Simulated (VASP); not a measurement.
The system is Tc.

```
CELL_PARAMETERS angstrom
-1.54018 1.54018 1.54018
1.54018 -1.54018 1.54018
1.54018 1.54018 -1.54018
ATOMIC_POSITIONS crystal
Tc 0.00000 0.00000 0.00000
```

This isn't the form of Tc at room conditions, which is hcp.

Base run:

- Program: VASP 6.6.1
- Functional: PBE
- Potentials or basis: VASP PAW PBE potentials, release 64 (Tc_pv)
- Cutoff: 520 eV
- k mesh: 20 × 20 × 20
- Occupations: gaussian, width 0.05 eV
- Spin: non-collinear spin, zero start, spin-orbit coupling
- Starting moments: [[0.0, 0.0, 0.0]] μB

Its results: pressure -0.6 GPa; net moment 0.00 μB per cell.

The run is repeated on the same cell with these changes: further incar settings from ALGO = Fast; EDIFF = 1e-06; NBANDS = 24 to ALGO = Normal; EDIFF = 1e-06; NBANDS = 24; dispersion from none to D3(BJ). What comes out?

Pressure -7.7 GPa; net moment 0.00 μB per cell.

Caveats: the cell stands under tension (at least some runs).

Wall times: PBE+D3(BJ) single point with spin-orbit coupling, 2.1 min; PBE single point with spin-orbit coupling, 2.2 min. They ran on one MPI rank of Intel Xeon Platinum 8488C (Sapphire Rapids). This isn't a like-for-like benchmark. The hosts were shared with other jobs, which can slow a run.
